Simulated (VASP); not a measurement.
The system is Si2WC3.

```
CELL_PARAMETERS angstrom
5.08679 0.00000 0.00000
-2.54339 4.40529 0.00000
0.00000 0.00000 3.57280
ATOMIC_POSITIONS crystal
Si 0.66667 0.33333 0.96314
Si 0.33333 0.66667 0.96314
W 0.00000 0.00000 0.88881
C 0.50000 0.50000 0.45952
C 0.50000 0.00000 0.45952
C 0.00000 0.50000 0.45952
```

The cell was generated, and may not be a known phase.

| Quantity | Value |
| --- | --- |
| Program | VASP 6.6.1 |
| Task | relaxation of cell and atoms |
| Functional | PBE |
| Potentials or basis | VASP PAW PBE potentials, release 64 (Si, W_sv, C) |
| Cutoff | 600 eV |
| k mesh | 4 × 4 × 5 |
| Occupations | gaussian, width 0.2 eV |
| Spin | no spin polarisation |

At the start: pressure -28.5 GPa; volume 13.34 Å³/atom.

How do energy, volume and symmetry change on relaxing?

Over 33 steps the energy falls by 1003.5 meV/atom and the volume is 9.81 Å³/atom (-26.5 %); space group P6mm (No. 183, to 0.1 Å) before, P6/mmm (No. 191, to 0.1 Å).

Step by step:
```tsv
step	energy change (eV)	largest force (eV/Å)	pressure (GPa)	volume (Å³)
1	0.0000	0.8377	-28.50	80.06
2	-2.3684	1.5490	17.81	55.56
3	-2.5296	1.3763	2.29	59.32
4	-3.2874	0.9398	6.73	57.50
5	-1.4764	1.6946	79.60	50.29
6	-3.8701	0.8507	20.09	55.47
7	-4.2414	1.1851	11.33	58.17
8	-4.5167	1.3324	-2.56	63.52
9	-4.5278	1.3440	0.14	62.32
10	-4.5309	1.3402	-0.67	62.66
11	-4.5968	1.4111	-1.53	62.90
12	-4.7942	1.5255	-3.99	63.61
13	-5.1685	1.5057	-8.68	65.04
14	-5.0487	0.9074	-12.99	67.97
15	-5.3213	0.5900	-11.36	66.23
16	-5.3744	0.5792	-10.13	65.74
17	-5.4622	0.7893	-5.99	64.26
18	-5.4664	0.8583	-4.73	63.86
19	-5.5091	0.8553	-4.09	63.44
20	-5.6266	0.8187	-1.92	62.21
21	-5.7670	0.4595	4.06	59.77
22	-5.7711	0.3722	5.87	59.19
23	-5.8306	0.4322	2.87	59.58
24	-5.8632	0.5453	-0.58	60.06
25	-5.8657	0.5920	-1.79	60.25
26	-5.9323	0.6531	-3.55	60.14
27	-5.9346	0.6643	-3.73	60.12
28	-5.9953	0.4401	-0.82	59.11
29	-6.0097	0.3295	1.72	58.36
30	-6.0177	0.2199	0.28	58.75
31	-6.0189	0.1588	-0.52	58.97
32	-6.0206	0.0930	-0.07	58.89
33	-6.0209	0.0551	0.20	58.84
```

Final structure:
```yaml
crystal:
  lattice:
    - [4.90297, 0.00000, 0.00000]
    - [-2.45149, 4.24610, 0.00000]
    - [0.00000, 0.00000, 2.82633]
  atoms:
    - { symbol: Si, position: [0.66667, 0.33333, 0.03125] }
    - { symbol: Si, position: [0.33333, 0.66667, 0.03125] }
    - { symbol: W, position: [0.00000, 0.00000, 0.53443] }
    - { symbol: C, position: [0.50000, 0.50000, 0.53224] }
    - { symbol: C, position: [0.50000, 0.00000, 0.53224] }
    - { symbol: C, position: [0.00000, 0.50000, 0.53224] }
```

Caveat: the volume moved by over 15 % at a fixed basis, so the end points are rough; the relaxation stopped at a loose force limit of 0.08 eV/Å, so its end isn't a converged minimum.

The PBE cell relaxation behind this (6 atoms in its input) took 15 min (wall time) on one MPI rank of Intel Xeon (Emerald Rapids). Launch command: `mpirun -np 1 vasp_std > vasp.out`. The host was shared with other jobs.
